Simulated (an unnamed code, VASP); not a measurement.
## Two plane-wave programs on ZnSe

File INCAR:

```
PREC = Accurate
ENCUT = 520
EDIFF = 1E-6
ISMEAR = 0
SIGMA = 0.1
LREAL = False
LASPH = True
NELM = 80
ALGO = Normal
ISIF = 2
LWAVE = False
LCHARG = False
LDIPOL = True
IDIPOL = 3
DIPOL = 0.5 0.5 0.500
GGA = PE
IVDW = 12
NBANDS = 26
```

File KPOINTS:

```
regular mesh
0
Gamma
  6 6 1
```

File POSCAR:

```
ZnSe
1.0
    4.1828271500      0.0000000000      0.0000000000
   -2.0914130400      3.6224340400      0.0000000000
    0.0000000000      0.0000000000     19.0000000000
Zn Se
2 2
Direct
    0.3333333300      0.6666666700      0.4005263200
    0.6666666700      0.3333333300      0.5994736800
    0.0000000000      0.0000000000      0.3907665200
    0.0000000000      0.0000000000      0.6092334800
```

Input for the unnamed code:

```yaml
crystal:
  lattice:
    - [4.18282715, 0.0, 0.0]
    - [-2.09141304, 3.62243404, 0.0]
    - [0.0, 0.0, 19.0]
  atoms:
    - { symbol: Zn, position: [0.33333333, 0.66666667, 0.40052632] }
    - { symbol: Zn, position: [0.66666667, 0.33333333, 0.59947368] }
    - { symbol: Se, position: [0.0, 0.0, 0.39076652] }
    - { symbol: Se, position: [0.0, 0.0, 0.60923348] }
  periodic: [true, true, false]
basis:
  ecutwfc: 420
kpoints:
  mp_grid: { grid: [6, 6, 1] }
hamiltonian:
  xc: pbe
  dispersion: d3bj
scf:
  occupations: { method: gaussian, width: 0.1 }
  lower_state_search: "off"
output:
  forces: true
  stress: true
  eigenvalues: true
```

Alike in both runs: task single point; functional PBE; dispersion D3(BJ); k mesh 6 × 6 × 1; occupations gaussian, width 0.1 eV; no spin polarisation.

|  | VASP | unnamed code |
| --- | --- | --- |
| version | VASP 6.6.1 | unnamed code |
| potentials or method | VASP PAW PBE potentials, release 64 (Zn, Se) | scalar-relativistic, plane waves, PAW |
| plane-wave cutoff (eV) | 520 | 420 |
| valence electrons in the cell | 36 | 56 |

```tsv
	VASP	unnamed code	unnamed code less VASP
gap on the k mesh at the Fermi level (eV)	0.89	0.89	0.000
least direct gap on the mesh (eV)	1.34	1.34	+0.002
rms of the force components (eV/Å)	0.012	0.010	-0.0015
```

Atom by atom the forces differ by 0.002 eV/Å (rms over components). VASP's potentials hold 36 valence electrons a cell and the unnamed code's 56, so a difference there can come from the potentials and not from the codes. The unnamed code's warnings: slab cell height set, structure snapped to symmetry.

Run times:

|  | unnamed code | VASP |
| --- | --- | --- |
| wall time | 19 s | not given |
| run on | 1 thread | 1 core |
| processor | Intel Xeon at 2.5 GHz (Skylake/Cascade Lake) | Intel Xeon Platinum 8488C (Sapphire Rapids) |
| launch command | `dft run input.yaml --threads 1 --pin off --max-ram 2560MiB --backend cpu --events-out ev --progress --plain --runs-dir out` | `mpirun -np 1 vasp_std > vasp.out` |

Each run was timed once on a host shared with other jobs, which can slow it. A time includes anything else that the run computed. The unnamed code was a development build. These times show the scale of the cost.
